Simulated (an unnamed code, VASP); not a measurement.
BN: VASP beside the unnamed code

```
B N
1.0
     4.20224    0.00000    0.00000
     0.00000    4.40175    0.00000
     0.00000    0.00000   20.35338
B N
12 12
Direct
  0.97577 0.63090 0.35385
  0.47577 0.36910 0.35385
  0.00021 0.16502 0.40369
  0.50021 0.83498 0.40369
  0.99849 0.66625 0.46930
  0.49849 0.33375 0.46930
  0.99849 0.16625 0.53070
  0.49849 0.83375 0.53070
  0.00021 0.66502 0.59631
  0.50021 0.33498 0.59631
  0.97577 0.13090 0.64615
  0.47577 0.86910 0.64615
  0.64258 0.65535 0.34559
  0.14258 0.34465 0.34559
  0.62742 0.16329 0.40438
  0.12742 0.83671 0.40438
  0.62452 0.66722 0.46917
  0.12452 0.33278 0.46917
  0.62452 0.16722 0.53083
  0.12452 0.83278 0.53083
  0.62742 0.66329 0.59562
  0.12742 0.33671 0.59562
  0.64258 0.15535 0.65441
  0.14258 0.84465 0.65441
```

Alike in both runs: functional PBE; dispersion D3(BJ); k mesh 4 × 4 × 1; occupations gaussian, width 0.03 eV; no spin polarisation.

The unnamed code relaxed the structure, and its values are those at the end. VASP's run is a single point on that final structure, the one shown.

```csv
,VASP,unnamed code
version,VASP 6.6.1,unnamed code
potentials or method,"VASP PAW PBE potentials, release 64 (B, N)","scalar-relativistic, plane waves, PAW"
plane-wave cutoff (eV),520,420
valence electrons in the cell,96,96
```

VASP gave:

```
gap on the k mesh at the Fermi level (eV) : 4.00
least direct gap on the mesh (eV)         : 4.26
rms of the force components (eV/Å)        : 0.022
```

Problem. What did the unnamed code give for the same quantities?

Solution. gap on the k mesh at the Fermi level (eV): 4.01; least direct gap on the mesh (eV): 4.26; rms of the force components (eV/Å): 0.021.

Run times:

- unnamed code: 17 s of wall time on 4 threads of an Intel Xeon 6975P-C (Granite Rapids), started by `dft run input.yaml --threads 4 --pin off --max-ram 12288MiB --backend cpu --events-out ev --progress --plain --runs-dir out`.

Each time is that of a single run on a shared host, so it is rough. The unnamed code's time covers its whole relaxation, of 5 steps. The unnamed code was a development build.
